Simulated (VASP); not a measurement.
**GaGe3: single point with PBE**

GaGe3:

```
Ga Ge
1.0
     0.00000    3.38717    3.38717
     3.38717    0.00000    3.38717
     3.38717    3.38717    0.00000
Ga Ge
1 3
Direct
  0.00000 0.00000 0.00000
  0.25000 0.25000 0.25000
  0.75000 0.75000 0.75000
  0.50000 0.50000 0.50000
```

```yaml
Program: VASP 6.6.1
Task: single point
Functional: PBE
Potentials_or_basis: VASP PAW PBE potentials, release 64 (Ga_d, Ge_d)
Cutoff: 500 eV
k_mesh: 6 × 6 × 6
Occupations: fermi-dirac, width 0.3 eV
Spin: no spin polarisation
```

| Item | Value |
| --- | --- |
| Pressure | 0.2 GPa |
| Band gap on the k mesh | zero (an odd number of electrons rules out a gap without spin polarisation) |

Levels at points of the mesh, in eV from the Fermi level:
```tsv
k point	band 24	band 25	band 26	band 27	band 28	band 29	band 30	band 31	band 32	band 33
(0.00, 0.00, 0.00)	-1.52	-1.52	-1.52	-1.23	-1.23	-1.23	-1.16	0.30	0.30	0.30
(0.50, 0.00, 0.00)	-4.14	-2.52	-2.52	-1.98	-1.98	1.80	1.81	4.03	4.03	4.61
(0.50, 0.50, 0.00)	-5.74	-4.75	-4.75	2.91	3.01	3.01	3.40	3.74	3.74	4.34
```

Wall time 49 s on 1 thread of Intel Xeon 8481C, with other jobs on the host, peak memory 0.22 GiB.

Caveat: so wide a smearing shifts energies and pressures; an odd number of electrons without spin polarisation forces a metal; a magnetic or distorted state may lie lower.
